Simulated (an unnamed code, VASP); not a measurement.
## Two plane-wave programs on Zr

File INCAR:

```
SYSTEM = Zr
PREC = Accurate ; ENCUT = 500
EDIFF = 1E-6 ; ISMEAR = 1
SIGMA = 0.01 ; LREAL = .False.
LASPH = .True. ; NELM = 200
ALGO = Normal ; ISIF = 2
LWAVE = .False. ; LCHARG = .False.
LNONCOLLINEAR = .True. ; MAGMOM = 0.289 0.289 0.289
LORBIT = 11 ; LMAXMIX = 4
GGA = B5 ; ALDAX = 1.0
AGGAX = 1.0 ; AGGAC = 1.0
ALDAC = 0.0 ; IVDW = 13
VDW_S6 = 1.0 ; VDW_S8 = 2.34076671
VDW_A1 = 0.44488865 ; VDW_A2 = 4.0933009
NBANDS = 23 ; GGA_COMPAT = .False.
KPAR = 4
```

Contents of KPOINTS:

```
regular mesh
0
Gamma
  10 10 10
  0 0 0
```

The input POSCAR:

```
Zr
1.0
   -1.8239120000      1.8027190000      1.7867520000
    1.8280860000     -1.8169300000      1.8051380000
    1.8222930000      1.8153120000     -1.8009640000
Zr
1
Direct
   -0.0133620000      0.0148890000     -0.0059490000
```

The input input.yaml:

```yaml
crystal:
  lattice:
    - [-1.823912, 1.802719, 1.786752]
    - [1.828086, -1.81693, 1.805138]
    - [1.822293, 1.815312, -1.800964]
  atoms:
    - { symbol: Zr, position: [-0.013362, 0.014889, -0.005949], spin: 0.501, spin_axis: [0.289, 0.289, 0.289] }
hamiltonian:
  xc: blyp
  pseudopotentials: { kind: nc, accuracy: stringent }
  dispersion: d4
magnetization:
  noncollinear: true
  spin_orbit: false
kpoints:
  mp_grid: { grid: [10, 10, 10] }
  band_path:
    path:
      - [[-0.5, 0.5, 0.0], [0.0, 0.0, 0.0], [0.0, -0.5, 0.0]]
      - [[-0.5, 0.0, 0.0], [0.0, 0.0, 0.0], [0.0, 0.0, 0.5]]
      - [[-0.5, 0.5, 0.5], [0.0, 0.0, 0.0], [0.0, -0.5, 0.5]]
      - [[-0.5, 0.0, 0.5], [0.0, 0.0, 0.0]]
    npoints: 14
scf:
  occupations: { method: cold, width: 0.01 }
  n_extra_bands: 6
output:
  forces: true
  stress: true
  eigenvalues: true
  fatbands: false
```

Change from the starting cell: cell strained at random at fixed volume.

Alike in both runs: functional BLYP; dispersion D4; k mesh 10 × 10 × 10; non-collinear spin.

|  | VASP | unnamed code |
| --- | --- | --- |
| version | VASP 6.6.1 | unnamed code |
| potentials or method | VASP PAW PBE potentials, release 64 (Zr_sv) | PseudoDojo stringent (PBE files) |
| plane-wave cutoff (eV) | 500 | 898 |
| occupations | methfessel-paxton of order 1, width 0.01 eV | cold, width 0.01 eV |
| valence electrons in the cell | 12 | 12 |
| task | single point | band structure |

```csv
,VASP,unnamed code,unnamed code less VASP
gap on the k mesh at the Fermi level (eV),none,none,-
pressure (GPa),-3.2,-3.2,-0.02
"traceless stress, the component that is largest in VASP (GPa)",-0.63,-0.63,-0.003
net moment per atom (μB),0.00,0.00,0.000
```

VASP's potentials were made for PBE, not for BLYP. A gap of «none» marks a metal or a gap that the smearing closes.

Noted on the unnamed code's run: the potentials were made for another functional, which shifts forces and pressure.

Time and hardware:

|  | VASP | unnamed code |
| --- | --- | --- |
| wall time | not given | 180 s |
| run on | 4 cores (one MPI rank each) | 1 thread |
| processor | AMD EPYC 9R45 (Zen 5) | Arm Neoverse V2 |
| launch command | `mpirun -np 4 vasp_ncl > vasp.out` | `dft run input.yaml --threads 1 --pin off --max-ram 2560MiB --backend cpu --events-out ev --progress --plain --runs-dir out` |

Each run was timed once on a host shared with other jobs, which can slow it. A run may also have computed things that aren't shown. The unnamed code was a development build. These times show the scale of the cost.
